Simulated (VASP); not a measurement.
Crystal: NaB.

```xyz
2
Lattice="0.0000 2.6850 2.6850 2.6850 0.0000 2.6850 2.6850 2.6850 0.0000" Properties=species:S:1:pos:R:3 pbc="T T T"
Na    0.0000    0.0000    0.0000
B     2.6850    2.6850    2.6850
```

| Property | Result |
| --- | --- |
| Program | VASP 6.6.1 |
| Task | relaxation of cell and atoms |
| Functional | PBEsol |
| Potentials or basis | VASP PAW PBE potentials, release 64 (Na_pv, B) |
| Cutoff | 500 eV |
| k mesh | 8 × 8 × 8 |
| Occupations | methfessel-paxton, width 0.05 eV |
| Spin | no spin polarisation |

At the start: pressure -1.1 GPa; volume 19.36 Å³/atom.

Task: How do energy, volume and symmetry change on relaxing?

Result: Over 4 steps the energy falls by 2.9 meV/atom and the volume is 18.50 Å³/atom (-4.4 %); space group Fm-3m (No. 225, to 0.1 Å) before and after.

Step by step:
```tsv
step	energy change (eV)	largest force (eV/Å)	pressure (GPa)	volume (Å³)
1	0.0000	0.0000	-1.12	38.71
2	-0.0044	0.0000	-0.58	37.96
3	-0.0050	0.0000	-0.35	37.64
4	-0.0059	0.0000	0.14	37.01
```

Final structure:
```yaml
crystal:
  lattice:
    - [0.00000, 2.64494, 2.64494]
    - [2.64494, 0.00000, 2.64494]
    - [2.64494, 2.64494, 0.00000]
  atoms:
    - { symbol: Na, position: [0.00000, 0.00000, 0.00000] }
    - { symbol: B, position: [0.50000, 0.50000, 0.50000] }
```

Caveat: the PAW data sets were made with another functional, which shifts forces and pressure a little.

The PBEsol cell relaxation behind this (2 atoms in its input) took 17 s of wall time on one MPI rank of AMD EPYC 7R13 (Zen 3). Command: `mpirun -np 1 vasp_std > vasp.out`. The host was shared, so the time is rough.
